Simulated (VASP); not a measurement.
A run of VASP 6.6.1 is set up as follows.

File INCAR:

```
PREC     = Accurate       # precision mode
ENCUT    = 520            # plane-wave cutoff, eV
EDIFF    = 1E-8           # SCF threshold, eV
ISMEAR   = -1             # smearing method
SIGMA    = 0.05           # smearing width, eV
LREAL    = False          # projectors in reciprocal space
LASPH    = True           # aspherical terms in the spheres
NELM     = 100            # most SCF steps
ALGO     = Normal         # electronic algorithm
ISIF     = 2              # what is computed and relaxed
LWAVE    = False          # write WAVECAR
LCHARG   = False          # write CHGCAR
GGA      = PE             # functional
LEFG     = True         
NBANDS   = 21             # bands
```

KPOINTS

```
Automatic mesh
0
Gamma
  11 11 11
```

Contents of POSCAR:

```
Mo
1.0
    0.0000000000      2.8201345743      2.8201345743
    2.8201345743      0.0000000000      2.8201345743
    2.8201345743      2.8201345743      0.0000000000
Mo
2
Direct
    0.0000000000      0.0000000000      0.0000000000
    0.2500000000      0.2500000000      0.2500000000
```

Potentials or basis: VASP PAW PBE potentials, release 64 (Mo_sv).

Run with:

```sh
$ cat potpaw_PBE.64/Mo_sv/POTCAR > POTCAR
$ mpirun -np 1 vasp_std > vasp.out
```

Q: Predict the band gap on the k mesh.

A: Zero (bands 14 and 15 overlap by 0.45 eV).

Q: What does it give for the pressure?

A: 3.3 GPa.

Caveat: the cell stands under pressure.

The VASP run behind this (2 atoms in its input) took 90 s on one MPI rank of Intel Xeon 8259CL. The host was shared with other jobs, which can slow a run.
